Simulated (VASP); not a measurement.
A run of VASP 6.6.1 is set up as follows.

The input INCAR:

```
ALGO = Normal
EDIFF = 1E-6
ENCUT = 520
ISIF = 2
ISMEAR = 0
LASPH = T
LCHARG = T
LELF = T
LREAL = F
LVHAR = T
LWAVE = F
NBANDS = 28
NELM = 80
PREC = Accurate
SIGMA = 0.05
```

The input KPOINTS:

```
k-points
0
Gamma
  8 6 6
```

Contents of POSCAR:

```
SnO
1.0
    3.3550050000      0.0000000000      0.0000000000
    0.0000000000      5.6741040000      0.0000000000
    0.0000000000      0.0000000000      4.2219700000
Sn O
2 2
Direct
   -0.0474213975      0.2038695024      0.4598513428
    0.5000000000      0.7680910000      0.0131440000
    0.0000000000      0.8912500000      0.7368570000
    0.5000000000      0.1087500000      0.2368570000
```

Potentials or basis: VASP PAW LDA potentials, release 64 (Sn_d, O).

The run is started by

```sh
$ cat potpaw_LDA.64/Sn_d/POTCAR potpaw_LDA.64/O/POTCAR > POTCAR
$ mpirun -np 1 vasp_std > vasp.out
```

Q: What does it give for the largest force?

A: 4.794 eV/Å.

Q: Estimate the band gap on the k mesh.

A: 1.26 eV (least direct gap 1.74 eV).

Stress tensor (GPa, compression positive):
```
6.56 3.67 5.00
3.67 1.70 4.65
5.00 4.65 2.20
```

Caveat: the cell differs from its parent crystal (atom 1 (Sn) moved by (-0.225, -0.225) A along [1 1 0] and z); the cell stands under pressure; spin-orbit coupling is left out, which moves the levels of the heavy elements; forces of over 1 eV/Å act on the atoms, so gaps and moduli don't describe the material at rest. A k mesh can miss the band edges.

Run time: the LDA single point behind this (4 atoms in its input) needed 7.7 min of wall time on one MPI rank of Intel Xeon 8259CL. The host was shared with other jobs, which can slow a run.
